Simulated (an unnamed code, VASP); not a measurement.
**Te2Mo in VASP and in the unnamed code**

File INCAR:

```
PREC = Accurate ; ENCUT = 520
EDIFF = 1E-6 ; ISMEAR = 0
SIGMA = 0.02 ; LREAL = F
LASPH = T ; NELM = 100
ALGO = Normal ; ISIF = 2
LWAVE = F ; LCHARG = F
GGA = PE ; IBRION = 2
NSW = 60 ; EDIFFG = -0.008
KPAR = 2
```

Contents of KPOINTS:

```
Automatic mesh
0
Gamma
  12 12 2
```

File POSCAR:

```
Te2Mo
1.0
    3.5566632826      0.0000000000      0.0000000000
   -1.7783316413      3.0801607555      0.0000000000
    0.0000000000      0.0000000000     14.4117150621
Te Mo
4 2
Direct
    0.3333333333      0.6666666667      0.6272260788
    0.6666666667      0.3333333333      0.1272260788
    0.6666666667      0.3333333333      0.3727739212
    0.3333333333      0.6666666667      0.8727739212
    0.3333333333      0.6666666667      0.2500000000
    0.6666666667      0.3333333333      0.7500000000
```

Input for the unnamed code:

```yaml
crystal:
  lattice:
    - [3.5566632826, 0.0, 0.0]
    - [-1.7783316413, 3.0801607555, 0.0]
    - [0.0, 0.0, 14.4117150621]
  atoms:
    - { symbol: Te, position: [0.3333333333, 0.6666666667, 0.6272260788] }
    - { symbol: Te, position: [0.6666666667, 0.3333333333, 0.1272260788] }
    - { symbol: Te, position: [0.6666666667, 0.3333333333, 0.3727739212] }
    - { symbol: Te, position: [0.3333333333, 0.6666666667, 0.8727739212] }
    - { symbol: Mo, position: [0.3333333333, 0.6666666667, 0.25] }
    - { symbol: Mo, position: [0.6666666667, 0.3333333333, 0.75] }
basis:
  ecutwfc: 420
kpoints:
  mp_grid: { grid: [12, 12, 2] }
hamiltonian:
  xc: pbe
scf:
  occupations: { method: gaussian, width: 0.02 }
output:
  forces: true
  stress: true
  eigenvalues: true
relax:
  adjacent_minimum: "off"
  f_tol: 0.008
  max_steps: 40
```

Change from the starting cell: strain along c alone, the other axes held, atoms relaxed: -6.0 %.

Alike in both runs: task relaxation of the atoms; functional PBE; k mesh 12 × 12 × 2; occupations gaussian, width 0.02 eV; no spin polarisation.

|  | VASP | unnamed code |
| --- | --- | --- |
| version | VASP 6.6.1 | unnamed code |
| potentials or method | VASP PAW PBE potentials, release 64 (Te, Mo_sv) | scalar-relativistic, plane waves, PAW |
| plane-wave cutoff (eV) | 520 | 420 |
| valence electrons in the cell | 52 | 92 |

```csv
,VASP,unnamed code,unnamed code less VASP
"gap on the k mesh at the Fermi level, each at its own relaxed structure (eV)",0.88,0.88,+0.005
```

VASP's potentials hold 52 valence electrons a cell and the unnamed code's 92, so a difference there can come from the potentials and not from the codes. The unnamed code's warnings: stress scf threshold loose.

Spin-orbit coupling is off throughout.

Time and hardware:

|  | VASP | unnamed code |
| --- | --- | --- |
| wall time | not given | 58 s |
| run on | 2 cores (one MPI rank each) | 1 thread |
| processor | AMD EPYC 9R45 (Zen 5) | Intel Xeon Platinum 8375C (Ice Lake) |
| launch command | `mpirun -np 2 vasp_std > vasp.out` | `dft run input.yaml --threads 1 --pin off --max-ram 2560MiB --backend cpu --events-out ev --progress --plain --runs-dir out` |

Each run was timed once on a shared host, so it is rough. The unnamed code's time covers its whole relaxation, of 5 steps. The unnamed code was a development build.
